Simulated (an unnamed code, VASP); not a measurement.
**One calculation of Au3C, two programs**

```
Au C
1.0
     2.94020    0.00000    0.00000
    -1.47010    2.54629    0.00000
     0.00000    0.00000   21.89749
Au C
3 1
Cartesian
  1.4701 0.8488 4.0000
  0.0000 1.6975 6.4492
  0.0000 0.0000 8.8975
  0.0000 0.0000 10.8075
```

Alike in both runs: task single point; functional PBE; k mesh 9 × 9 × 1; occupations gaussian, width 0.1 eV; no spin polarisation.

|  | VASP | unnamed code |
| --- | --- | --- |
| version | VASP 6.6.1 | unnamed code |
| potentials or method | VASP PAW PBE potentials, release 64 (Au, C) | scalar-relativistic, plane waves, PAW |
| plane-wave cutoff (eV) | 520 | 420 |
| valence electrons in the cell | 37 | 61 |

The unnamed code gave:

```
gap on the k mesh at the Fermi level (eV) : none
rms of the force components (eV/Å)        : 0.206
```

**Question.** Which values does VASP return?

**Answer.** gap on the k mesh at the Fermi level (eV): none; rms of the force components (eV/Å): 0.238.

Atom by atom the forces differ by 0.034 eV/Å (rms over components). A gap of «none» marks a metal or a gap that the smearing closes. The functional is the same, so the differences come from potentials, cutoffs and numerics. VASP's potentials hold 37 valence electrons a cell and the unnamed code's 61, so a difference there can come from the potentials and not from the codes.

Neither program's run includes spin-orbit coupling.

How long it took:

- unnamed code: 5.1 s of wall time on 1 thread of an Intel Xeon Platinum 8488C (Sapphire Rapids), started by `dft run input.yaml --threads 1 --pin off --max-ram 3072MiB --backend cpu --events-out ev --progress --plain --runs-dir out`.

Each run was timed once on a host shared with other jobs, which can slow it. A run may also have computed things that aren't shown. The unnamed code was a development build. These times show the scale of the cost.
